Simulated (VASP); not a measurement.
# Cd2Te (Fm-3m) in VASP: a series of runs

Cd2Te is run at these levels: PBE; tasks: relaxation of cell and atoms, single point.

Everything below comes from runs of VASP 6.6.1. Logs are shortened: lines on timing, memory, paths and dates and some standing lists are left out, and cuts for length are marked.

### 1 The cell of the first run

Symmetry: Fm-3m, No. 225, cubic system. The conventional cell has a = 6.800 Å, b = 6.800 Å, c = 6.800 Å, α = 90.00°, β = 90.00°, γ = 90.00°. Cd (site symmetry -43m) has 4 Te at 2.94 Å and 6 Cd at 3.40 Å within 3.9 Å. Te (site symmetry m-3m) has 8 Cd at 2.94 Å within 3.9 Å.

### 2 Relaxation of cell and atoms, PBE

File INCAR:

```
SYSTEM = Cd2Te
PREC = Accurate ; ENCUT = 500
EDIFF = 1E-7 ; ISMEAR = 0
SIGMA = 0.2 ; LREAL = .FALSE.
LASPH = .TRUE. ; NELM = 120
ALGO = Normal ; ISIF = 3
LWAVE = .FALSE. ; LCHARG = .FALSE.
GGA = PE ; IBRION = 2
NSW = 36 ; EDIFFG = -0.08
GGA_COMPAT = .FALSE. ; NELMIN = 4
```

File KPOINTS:

```
regular mesh
0
G
  5 5 5
  0 0 0
```

File POSCAR:

```
Cd2Te
1.0
    0.0000000000      3.4000000000      3.4000000000
    3.4000000000      0.0000000000      3.4000000000
    3.4000000000      3.4000000000      0.0000000000
Cd Te
2 1
Direct
    0.7500000000      0.7500000000      0.7500000000
    0.2500000000      0.2500000000      0.2500000000
    0.0000000000      0.0000000000      0.0000000000
```

Potentials or basis: VASP PAW PBE potentials, release 64 (Cd, Te).

The run is started by

```console
> cat potpaw_PBE.64/Cd/POTCAR potpaw_PBE.64/Te/POTCAR > POTCAR
> mpirun -np 1 vasp_std > vasp.out
```

OUTCAR:

```text
SYSTEM = Cd2Te
   PREC = Accurate
   ENCUT = 500
   EDIFF = 1E-7
   ISMEAR = 0
   LREAL = .FALSE.
   LASPH = .TRUE.
   NELM = 120
   ISIF = 3
   GGA = PE
   IBRION = 2
   NSW = 36
   EDIFFG = -0.08
   NELMIN = 4

 ion  position               nearest neighbor table
   1  0.750  0.750  0.750-   3 2.94   3 2.94   3 2.94   3 2.94   2 3.40   2 3.40   2 3.40   2 3.40
                             2 3.40   2 3.40
   2  0.250  0.250  0.250-   3 2.94   3 2.94   3 2.94   3 2.94   1 3.40   1 3.40   1 3.40   1 3.40
                             1 3.40   1 3.40
   3  0.000  0.000  0.000-   1 2.94   1 2.94   1 2.94   1 2.94   2 2.94   2 2.94   2 2.94   2 2.94

  LATTYP: Found a face centered cubic cell.
 ALAT       =     6.8000000000

  Lattice vectors:

 A1 = (   0.0000000000,   3.4000000000,   3.4000000000)
 A2 = (   3.4000000000,   0.0000000000,   3.4000000000)
 A3 = (   3.4000000000,   3.4000000000,   0.0000000000)

Analysis of symmetry for initial positions (statically):
=====================================================================
 Subroutine PRICEL returns:
 Original cell was already a primitive cell.

 Routine SETGRP: Setting up the symmetry group for a
 face centered cubic supercell.

 Subroutine GETGRP returns: Found 48 space group operations
 (whereof 48 operations were pure point group operations)
 out of a pool of 48 trial point group operations.

The static configuration has the point symmetry O_h .

Analysis of symmetry for dynamics (positions and initial velocities):
=====================================================================
 Subroutine PRICEL returns:
 Original cell was already a primitive cell.

 Routine SETGRP: Setting up the symmetry group for a
 face centered cubic supercell.

 Subroutine GETGRP returns: Found 48 space group operations
 (whereof 48 operations were pure point group operations)
 out of a pool of 48 trial point group operations.

The dynamic configuration has the point symmetry O_h .

 Subroutine INISYM returns: Found 48 space group operations
 (whereof 48 operations are pure point group operations),
 and found     1 'primitive' translations

----------------------------------------------------------------------------------------

                                     Primitive cell

  volume of cell :      78.6080

  direct lattice vectors                    reciprocal lattice vectors
     0.000000000  3.400000000  3.400000000    -0.147058824  0.147058824  0.147058824
     3.400000000  0.000000000  3.400000000     0.147058824 -0.147058824  0.147058824
     3.400000000  3.400000000  0.000000000     0.147058824  0.147058824 -0.147058824

  length of vectors
     4.808326112  4.808326112  4.808326112     0.254713354  0.254713354  0.254713354

  position of ions in fractional coordinates (direct lattice)
     0.750000000  0.750000000  0.750000000
     0.250000000  0.250000000  0.250000000
     0.000000000  0.000000000  0.000000000

  ion indices of the primitive-cell ions
   primitive index   ion index
                 1           1
                 2           2
                 3           3

----------------------------------------------------------------------------------------

 KPOINTS: regular mesh

Automatic generation of k-mesh.
 Grid dimensions read from file:
 generate k-points for:    5    5    5

 Generating k-lattice:

  Cartesian coordinates                     Fractional coordinates (reciprocal lattice)
    -0.029411765  0.029411765  0.029411765     0.200000000  0.000000000  0.000000000
     0.029411765 -0.029411765  0.029411765     0.000000000  0.200000000  0.000000000
     0.029411765  0.029411765 -0.029411765     0.000000000  0.000000000  0.200000000

  Length of vectors
     0.050942671  0.050942671  0.050942671

  Shift w.r.t. Gamma in fractional coordinates (k-lattice)
     0.000000000  0.000000000  0.000000000

 Subroutine IBZKPT returns following result:
 ===========================================

 Found     10 irreducible k-points:

 Following reciprocal coordinates:
            Coordinates               Weight
  0.000000  0.000000  0.000000      1.000000
  0.200000  0.000000  0.000000      8.000000
  0.400000  0.000000  0.000000      8.000000
  0.200000  0.200000  0.000000      6.000000
  0.400000  0.200000  0.000000     24.000000
 -0.400000  0.200000  0.000000     24.000000
 -0.200000  0.200000  0.000000     12.000000
  0.400000  0.400000  0.000000      6.000000
 -0.400000  0.400000  0.000000     12.000000
 -0.400000  0.400000  0.200000     24.000000
   k-points           NKPTS =     10   k-points in BZ     NKDIM =     10   number of bands    NBANDS=     19
   number of dos      NEDOS =    301   number of ions     NIONS =      3
   total plane-waves  NPLWV =  46656
   dimension x,y,z NGX =    36 NGY =   36 NGZ =   36
   dimension x,y,z NGXF=    72 NGYF=   72 NGZF=   72
   ions per type =               2   1
   NGX,Y,Z   is equivalent  to a cutoff of  12.45, 12.45, 12.45 a.u.
   NGXF,Y,Z  is equivalent  to a cutoff of  24.89, 24.89, 24.89 a.u.
 SYSTEM =  Cd2Te
   PREC   = accura    normal or accurate (medium, high low for compatibility)
   ISTART =      0    job   : 0-new  1-cont  2-samecut
   ICHARG =      2    charge: 1-file 2-atom 10-const
   ISPIN  =      1    spin polarized calculation?
   LNONCOLLINEAR =      F non collinear calculations
   LSORBIT =      F    spin-orbit coupling
   LASPH  =      T    aspherical Exc in radial PAW
   ENCUT  =  500.0 eV  36.75 Ry    6.06 a.u.   8.77  8.77  8.77*2*pi/ulx,y,z
   NELM   =    120;   NELMIN=  4; NELMDL= -5     # of ELM steps
   EDIFF  = 0.1E-06   stopping-criterion for ELM
   LREAL  =      F    real-space projection
   EDIFFG = -.8E-01   stopping-criterion for IOM
   NSW    =     36    number of steps for IOM
   IBRION =      2    ionic relax: 0-MD 1-quasi-New 2-CG
   NFREE  =      1    steps in history (QN), initial steepest desc. (CG)
   ISIF   =      3    stress and relaxation
   ISYM   =      2    0-nonsym 1-usesym 2-fastsym
   POTIM  = 0.5000    time-step for ionic-motion
   TEBEG  =    0.0;   TEEND  =   0.0 temperature during run
   PSTRESS=    0.0 pullay stress
   NELECT =      30.0000    total number of electrons
   NUPDOWN=      -1.0000    fix difference up-down
   EMIN   =  10.00;   EMAX   =-10.00  energy-range for DOS
   EFERMI =   0.00;   METHOD = LEGACY
   ISMEAR =     0;   SIGMA  =   0.20  broadening in eV -4-tet -1-fermi 0-gaus
   EFERMI_NEDOS =   21; number of points for ismear=-14 and -15
   IALGO  =     38    algorithm
   IMIX   =      4    mixing-type and parameters
     AMIX     =   0.40;   BMIX     =  1.00
     AMIX_MAG =   1.60;   BMIX_MAG =  1.00
  volume/ion in A,a.u.               =      26.20       176.82
  Fermi-wavevector in a.u.,A,eV,Ry     =   1.187480  2.244012 19.185697  1.410109
  Thomas-Fermi vector in A             =   2.323630
   LORBIT       =      0    0 simple, 1 ext, 2 COOP (PROOUT), +10 PAW based schemes
   GGA     = PE    functional components
   LHFCALC =     F    Hartree Fock is set to
   AEXX    =    0.0000 exact exchange contribution
   IVDW    =     0    specifies the selected vdW correction
   LEPSILON=     F    determine dielectric tensor
   LRPA    =     F    only Hartree local field effects (RPA)
 conjugate gradient relaxation of ions
 non-spin polarized calculation
 Gauss-broadening in eV      SIGMA  =   0.20
  energy-cutoff  :      500.00
  volume of cell :       78.61
 maximum number of plane-waves:      2008
   NGX = 17   NGY = 17   NGZ = 17

--------------------------------------- Ionic step        1  -------------------------------------------

 number of electron      29.9999989 magnetization

 Free energy of the ion-electron system (eV)
  ---------------------------------------------------
  ext. energy  EPLUGINS =         0.00000000
  ---------------------------------------------------
  free energy    TOTEN  =        -4.11920076 eV

  energy without entropy =       -4.09174974  energy(sigma->0) =       -4.10547525

------------------------ aborting loop because EDIFF is reached ----------------------------------------

  FORCE on cell =-STRESS in cart. coord.  units (eV):
  Direction    XX          YY          ZZ          XY          YZ          ZX
  --------------------------------------------------------------------------------------
  -------------------------------------------------------------------------------------
  Total        4.9872915      4.9872915      4.9872915      0.0000000      0.0000000     -0.0000000
  in kB      101.6502814    101.6502814    101.6502814      0.0000000      0.0000000     -0.0000000
  external PRESSURE =     101.6502814 kB  Pullay stress =       0.0000000 kB

 VOLUME and BASIS-vectors are now :
 -----------------------------------------------------------------------------
  energy-cutoff  :      500.00
  volume of cell :       78.61
      direct lattice vectors                 reciprocal lattice vectors
     0.000000000  3.400000000  3.400000000    -0.147058824  0.147058824  0.147058824
     3.400000000  0.000000000  3.400000000     0.147058824 -0.147058824  0.147058824
     3.400000000  3.400000000  0.000000000     0.147058824  0.147058824 -0.147058824

 POSITION                                       TOTAL-FORCE (eV/Angst)
 -----------------------------------------------------------------------------------
      5.10000      5.10000      5.10000         0.000000     -0.000000      0.000000
      1.70000      1.70000      1.70000        -0.000000      0.000000     -0.000000
      0.00000      0.00000      0.00000         0.000000      0.000000      0.000000
 -----------------------------------------------------------------------------------
    total drift:                                0.000000      0.000000      0.000000

  FREE ENERGIE OF THE ION-ELECTRON SYSTEM (eV)
  ---------------------------------------------------
  free  energy   TOTEN  =        -4.1192007632 eV
[... 17 lines left out ...]
 VOLUME and BASIS-vectors are now :
 -----------------------------------------------------------------------------
  energy-cutoff  :      500.00
  volume of cell :       99.08
      direct lattice vectors                 reciprocal lattice vectors
     0.000000000  3.672680201  3.672680201    -0.136140359  0.136140359  0.136140359
     3.672680201  0.000000000  3.672680201     0.136140359 -0.136140359  0.136140359
     3.672680201  3.672680201 -0.000000000     0.136140359  0.136140359 -0.136140359

 POSITION                                       TOTAL-FORCE (eV/Angst)
 -----------------------------------------------------------------------------------
      5.50902      5.50902      5.50902        -0.000000     -0.000000     -0.000000
      1.83634      1.83634      1.83634         0.000000      0.000000      0.000000
      0.00000      0.00000      0.00000        -0.000000      0.000000     -0.000000
 -----------------------------------------------------------------------------------
    total drift:                                0.000000      0.000000      0.000000

  FREE ENERGIE OF THE ION-ELECTRON SYSTEM (eV)
  ---------------------------------------------------
  free  energy   TOTEN  =        -4.5794322190 eV

  energy  without entropy=       -4.5409015840  energy(sigma->0) =       -4.56016690

--------------------------------------- Ionic step        3  -------------------------------------------

 number of electron      30.0000021 magnetization

 Free energy of the ion-electron system (eV)
  ---------------------------------------------------
  ext. energy  EPLUGINS =         0.00000000
  ---------------------------------------------------
  free energy    TOTEN  =        -4.58383564 eV

  energy without entropy =       -4.54460708  energy(sigma->0) =       -4.56422136

 E-fermi :   3.0527     XC(G=0):  -8.9571

 val. band max:        2.4143470296   @ k =   0.2000   0.2000   0.0000
 cond. band min:       3.0687672824   @ k =  -0.4000   0.4000   0.2000
 fundamental gap:      0.6544202528
 Fermi energy:         3.0526728052

 k-point     1 :       0.0000    0.0000    0.0000
  band No.  band energies     occupation
      1      -9.1083      2.00000
      2      -6.0450      2.00000
      3      -6.0450      2.00000
      4      -6.0450      2.00000
      5      -6.0138      2.00000
      6      -6.0138      2.00000
[... 11 lines left out ...]
     18       4.3203      0.00000
     19       4.3203      0.00000

 k-point     2 :       0.2000    0.0000    0.0000
  band No.  band energies     occupation
      1      -9.0266      2.00000
      2      -6.0148      2.00000
      3      -6.0148      2.00000
      4      -5.9622      2.00000
      5      -5.9622      2.00000
      6      -5.9341      2.00000
[... 200 lines left out ...]
 VOLUME and BASIS-vectors are now :
 -----------------------------------------------------------------------------
  energy-cutoff  :      500.00
  volume of cell :       96.50
      direct lattice vectors                 reciprocal lattice vectors
     0.000000000  3.640549405  3.640549405    -0.137341908  0.137341908  0.137341908
     3.640549405  0.000000000  3.640549405     0.137341908 -0.137341908  0.137341908
     3.640549405  3.640549405 -0.000000000     0.137341908  0.137341908 -0.137341908

 POSITION                                       TOTAL-FORCE (eV/Angst)
 -----------------------------------------------------------------------------------
      5.46082      5.46082      5.46082         0.000000      0.000000      0.000000
      1.82027      1.82027      1.82027        -0.000000     -0.000000     -0.000000
      0.00000      0.00000      0.00000        -0.000000      0.000000     -0.000000
 -----------------------------------------------------------------------------------
    total drift:                                0.000000      0.000000      0.000000

  FREE ENERGIE OF THE ION-ELECTRON SYSTEM (eV)
  ---------------------------------------------------
  free  energy   TOTEN  =        -4.5838356367 eV

  energy  without entropy=       -4.5446070796  energy(sigma->0) =       -4.56422136

 reached required accuracy - stopping structural energy minimisation
```

Run time: 66 s. Hardware: 1 thread of Intel Xeon 8481C, shared host; peak memory 0.21 GiB.

Results:

```
Free energy                           : -4.5838 eV
Relaxed volume                        : 32.17 Å³/atom
Relaxed cell                          : a = 5.149 Å, b = 5.149 Å, c = 5.149 Å, α = 60.00°, β = 60.00°, γ = 60.00°
Space group after relaxing (to 0.1 Å) : Fm-3m (No. 225)
Energy gained by relaxing             : 154.9 meV/atom
Ionic steps                           : 3
Pressure after relaxing               : 0.1 GPa
Band gap on the k mesh                : zero (bands 15 and 16 overlap by 0.65 eV)
```

Step by step:
```csv
step,energy change (eV),largest force (eV/Å),pressure (GPa),volume (Å³)
1,0.0000,0.0000,10.17,78.61
2,-0.4602,0.0000,-0.64,99.08
3,-0.4646,0.0000,0.11,96.50
```

Final structure:
```
Cd Te
1.0
     0.00000    3.64055    3.64055
     3.64055    0.00000    3.64055
     3.64055    3.64055    0.00000
Cd Te
2 1
Direct
  0.75000 0.75000 0.75000
  0.25000 0.25000 0.25000
  0.00000 0.00000 0.00000
```

Caveat: the volume moved by over 15 % at a fixed basis, so the end points are rough; semilocal functionals underestimate gaps, and a narrow one can read as zero; spin-orbit coupling is left out, which moves the levels of the heavy elements.

### 3 Single point, PBE

This run uses another cell than the first one, of 32.12 Å³/atom.

File INCAR:

```
SYSTEM = Cd2Te
  PREC = Accurate
  ENCUT = 500
  EDIFF = 1E-6
  ISMEAR = 0
  SIGMA = 0.2
  LREAL = .False.
  LASPH = .True.
  NELM = 120
  ALGO = Normal
  ISIF = 2
  LWAVE = .False.
  LCHARG = .False.
  GGA = PE
  NBANDS = 22
  GGA_COMPAT = .False.
```

File KPOINTS:

```
Automatic mesh
0
Gamma
  5 5 5
  0 0 0
```

File POSCAR:

```
Cd2Te
1.0
    0.0000000000      3.6389162791      3.6389162791
    3.6389162791      0.0000000000      3.6389162791
    3.6389162791      3.6389162791      0.0000000000
Cd Te
2 1
Direct
    0.2500000000      0.2500000000      0.2500000000
    0.7500000000      0.7500000000      0.7500000000
    0.0000000000      0.0000000000      0.0000000000
```

Potentials or basis: VASP PAW PBE potentials, release 64 (Cd, Te).

The run is started by

```console
> cat potpaw_PBE.64/Cd/POTCAR potpaw_PBE.64/Te/POTCAR > POTCAR
> mpirun -np 1 vasp_std > vasp.out
```

It took 24 s on 1 thread of Intel Xeon 8481C, shared host; peak memory 0.24 GiB.

Results (log left out):

| Property | Result |
| --- | --- |
| Free energy | -4.5940 eV |
| Pressure | 0.4 GPa |
| Band gap on the k mesh | zero (bands 15 and 16 overlap by 0.65 eV) |

Levels at points of the mesh, in eV from the Fermi level:
```csv
k point,band 13,band 14,band 15,band 16,band 17,band 18
"(0.00, 0.00, 0.00)",-2.14,-2.14,-2.14,0.71,1.26,1.26
```

Caveat: semilocal functionals underestimate gaps, and a narrow one can read as zero; spin-orbit coupling is left out, which moves the levels of the heavy elements.

(Part 1 of 2 ends here.)

The gap in the log of VASP goes by the Fermi energy; the results here count the filled bands.